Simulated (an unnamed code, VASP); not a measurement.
AlCo3 in VASP and in the unnamed code

File INCAR:

```
SYSTEM = AlCo3
  PREC = Accurate
  ENCUT = 600
  EDIFF = 1E-6
  ISMEAR = -1
  SIGMA = 0.05
  LREAL = .FALSE.
  LASPH = .TRUE.
  NELM = 200
  ALGO = Normal
  ISIF = 2
  LWAVE = .FALSE.
  LCHARG = .FALSE.
  ISPIN = 2
  MAGMOM = 2 2 2 0
  LORBIT = 11
  LMAXMIX = 4
  GGA = PS
  NBANDS = 39
  GGA_COMPAT = .FALSE.
```

File KPOINTS:

```
Automatic mesh
0
G
  8 8 8
  0 0 0
```

File POSCAR:

```
AlCo3
1.0
    3.5019694002      0.0000000000      0.0000000000
    0.0000000000      3.5019694002      0.0000000000
    0.0000000000      0.0000000000      3.5019694002
Co Al
3 1
Direct
    0.0000000000      0.5000000000      0.5000000000
    0.5000000000      0.0000000000      0.5000000000
    0.5000000000      0.5000000000      0.0000000000
    0.0000000000      0.0000000000      0.0000000000
```

input.yaml

```yaml
crystal:
  lattice:
    - [3.5019694002, 0.0, 0.0]
    - [0.0, 3.5019694002, 0.0]
    - [0.0, 0.0, 3.5019694002]
  atoms:
    - { symbol: Co, position: [0.0, 0.5, 0.5], spin: 2.0 }
    - { symbol: Co, position: [0.5, 0.0, 0.5], spin: 2.0 }
    - { symbol: Co, position: [0.5, 0.5, 0.0], spin: 2.0 }
    - { symbol: Al, position: [0.0, 0.0, 0.0] }
hamiltonian:
  xc: pbesol
  pseudopotentials: { kind: paw }
magnetization:
  spin_polarized: true
kpoints:
  mp_grid: { grid: [8, 8, 8] }
scf:
  occupations: { method: fermi_dirac, width: 0.05 }
output:
  forces: true
  stress: true
  eigenvalues: true
```

Alike in both runs: task single point; functional PBEsol; k mesh 8 × 8 × 8; occupations fermi-dirac, width 0.05 eV; collinear spin.

|  | VASP | unnamed code |
| --- | --- | --- |
| version | VASP 6.6.1 | unnamed code |
| potentials or method | VASP PAW PBE potentials, release 64 (Co_sv, Al) | unnamed-code PAW |
| plane-wave cutoff (eV) | 600 | 420 |
| valence electrons in the cell | 54 | 54 |

```csv
,VASP,unnamed code,unnamed code less VASP
gap on the k mesh at the Fermi level (eV),none,none,-
pressure (GPa),2.3,5.0,+2.75
net moment per atom (μB),0.93,0.93,+0.001
size of the moment on the site where the two differ most (μB),1.26,1.29,+0.020
```

VASP's potentials were made for PBE, not for PBEsol. Site moments also hang on the region over which each program counts them. A gap of «none» marks a metal or a gap that the smearing closes. The functional is the same, so the differences come from potentials, cutoffs and numerics.

How long it took:

|  | VASP | unnamed code |
| --- | --- | --- |
| wall time | not given | 6.6 s |
| run on | 1 core | 1 thread |
| processor | Intel Xeon Platinum 8488C (Sapphire Rapids) | Intel Xeon at 2.3 GHz |
| launch command | `mpirun -np 1 vasp_std > vasp.out` | `dft run input.yaml --threads 1 --pin off --max-ram 3584MiB --backend cpu --events-out ev --progress --plain --runs-dir out` |

Each run was timed once on a host shared with other jobs, which can slow it. A run may also have computed things that aren't shown. The unnamed code was a development build.
